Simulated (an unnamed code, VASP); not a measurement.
## Two plane-wave programs on SiO2

```
Si O
1.0
     4.23612    0.00000    0.00000
     0.00000    4.15139    0.00000
     0.00000    0.00000    2.69048
Si O
2 4
Cartesian
  2.1181 2.0757 1.3452
  0.0000 0.0000 0.0000
  2.9357 2.8770 0.0000
  0.8176 3.3501 1.3452
  1.3004 1.2744 0.0000
  3.4185 0.8013 1.3452
```

Change from the starting cell: strain -0.0200 x Voigt [0, 1, 0, 0, 0, 0], atoms carried along.

Alike in both runs: task single point; functional PBE; k mesh 6 × 6 × 8; occupations gaussian, width 0.05 eV; no spin polarisation.

|  | VASP | unnamed code |
| --- | --- | --- |
| version | VASP 6.6.1 | unnamed code |
| potentials or method | VASP PAW PBE potentials, release 64 (Si, O) | scalar-relativistic, plane waves, PAW |
| plane-wave cutoff (eV) | 520 | 420 |
| valence electrons in the cell | 32 | 32 |

The unnamed code gave:

```
gap on the k mesh at the Fermi level (eV)                     : 5.35
least direct gap on the mesh (eV)                             : 5.35
pressure (GPa)                                                : 5.8
traceless stress, the component that is largest in VASP (GPa) : 4.33
rms of the force components (eV/Å)                            : 0.101
```

Q: What did VASP give for the same quantities?

A: gap on the k mesh at the Fermi level (eV): 5.33; least direct gap on the mesh (eV): 5.33; pressure (GPa): 5.9; traceless stress, the component that is largest in VASP (GPa): 4.13; rms of the force components (eV/Å): 0.108.

Atom by atom the forces differ by 0.008 eV/Å (rms over components).

Run times:

|  | VASP | unnamed code |
| --- | --- | --- |
| wall time | not given | 12 s |
| run on | 1 core | 1 thread |
| processor | Intel Xeon Platinum 8259CL (Skylake/Cascade Lake) | AMD EPYC 7571 |
| launch command | `mpirun -np 1 vasp_std > vasp.out` | `dft run input.yaml --threads 1 --pin off --max-ram 2560MiB --backend cpu --events-out ev --progress --plain --runs-dir out` |

Each time is that of a single run on a shared host, so it is rough. A time includes anything else that the run computed. The unnamed code was a development build.
